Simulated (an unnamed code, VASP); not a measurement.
# CaO in VASP and in the unnamed code

```
CELL_PARAMETERS angstrom
0.00000 2.41542 2.41542
2.41542 0.00000 2.41542
2.41542 2.41542 0.00000
ATOMIC_POSITIONS crystal
Ca 0.50000 0.50000 0.50000
O 0.00000 0.00000 0.00000
```

Alike in both runs: task single point; functional PBE; k mesh 12 × 12 × 12; occupations gaussian, width 0.05 eV; non-collinear spin, spin-orbit coupling.

```csv
,VASP,unnamed code
version,VASP 6.6.1,unnamed code
potentials or method,"VASP PAW PBE potentials, release 64 (Ca_sv, O)","plane waves, PAW"
plane-wave cutoff (eV),520,420
valence electrons in the cell,16,16
```

VASP gave:

- pressure (GPa): 0.5

Question: Which values does the unnamed code return?

Answer: Pressure (GPa): 0.0.

How long it took:

|  | VASP | unnamed code |
| --- | --- | --- |
| wall time | not given | 6.7 s |
| run on | 1 core | 2 threads |
| processor | Intel Xeon Platinum 8559C (Emerald Rapids) | Arm Neoverse V1 |
| launch command | `mpirun -np 1 vasp_ncl > vasp.out` | `dft run input.yaml --threads 2 --pin off --max-ram 2662MiB --backend cpu --events-out ev --progress --plain --runs-dir out` |

Each time is that of a single run on a host shared with other jobs, which can slow it. A run may also have computed things that aren't shown. The unnamed code was a development build.
